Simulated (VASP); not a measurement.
# Sm3Hf: single point with PBE

Crystal: Sm3Hf.

```
CELL_PARAMETERS angstrom
4.91019 0.00000 0.00000
0.00000 4.91019 0.00000
0.00000 0.00000 4.91019
ATOMIC_POSITIONS crystal
Hf 0.00000 0.00000 0.00000
Sm 0.50000 0.50000 0.00000
Sm 0.00000 0.50000 0.50000
Sm 0.50000 0.00000 0.50000
```

```
Program             : VASP 6.6.1
Task                : single point
Functional          : PBE
Potentials or basis : VASP PAW PBE potentials, release 64 (Hf_pv, Sm)
Cutoff              : 690 eV
k mesh              : 6 × 6 × 6
Occupations         : fermi-dirac, width 0.05 eV
Spin                : collinear spin, ferromagnetic start
Starting moments    : [0.0, 5.0, 5.0, 5.0] μB
```

- Pressure: 1.4 GPa
- Net moment: 19.12 μB per cell
- Site moments: Hf +0.28; Sm +5.57 μB
- Valence electrons inside the program's atomic spheres: Hf 8.05; Sm 13.68

Levels at points of the mesh, in eV from the Fermi level:
Spin up:
| k point | band 35 | band 36 | band 37 | band 38 | band 39 | band 40 | band 41 |
| --- | --- | --- | --- | --- | --- | --- | --- |
| (0.00, 0.00, 0.00) | -0.29 | -0.17 | -0.17 | -0.17 | -0.01 | -0.01 | -0.01 |
| (0.50, 0.00, 0.00) | -0.30 | -0.23 | -0.15 | -0.15 | 0.09 | 0.12 | 0.35 |
| (0.50, 0.50, 0.00) | -0.33 | -0.31 | -0.18 | 0.00 | 0.00 | 0.04 | 0.44 |
| (0.50, 0.50, 0.50) | -0.08 | -0.08 | -0.08 | 0.04 | 0.04 | 0.04 | 0.97 |
Spin down:
| k point | band 17 | band 18 | band 19 | band 20 | band 21 | band 22 |
| --- | --- | --- | --- | --- | --- | --- |
| (0.00, 0.00, 0.00) | -1.63 | -1.63 | -1.62 | -0.69 | -0.69 | -0.69 |
| (0.50, 0.00, 0.00) | -1.72 | -0.48 | -0.19 | 0.00 | 0.86 | 0.86 |
| (0.50, 0.50, 0.00) | -0.35 | -0.35 | -0.21 | 0.41 | 0.60 | 0.75 |
| (0.50, 0.50, 0.50) | -1.26 | -1.26 | -1.26 | 1.32 | 1.32 | 1.93 |

It took 11 min on 4 MPI ranks on Intel(R) Xeon(R) 6975P-C (Granite Rapids), with other jobs on the host, peak memory 0.71 GiB a rank.

Caveat: the magnetic or orbital state may not be the lowest; the bands computed are all filled at some k points, so no gap is given; spin-orbit coupling is left out, which moves the levels of the heavy elements; semilocal functionals describe open f shells poorly, which spoils levels, moments and volumes. The state reached can hang on the start; a lower one may exist.
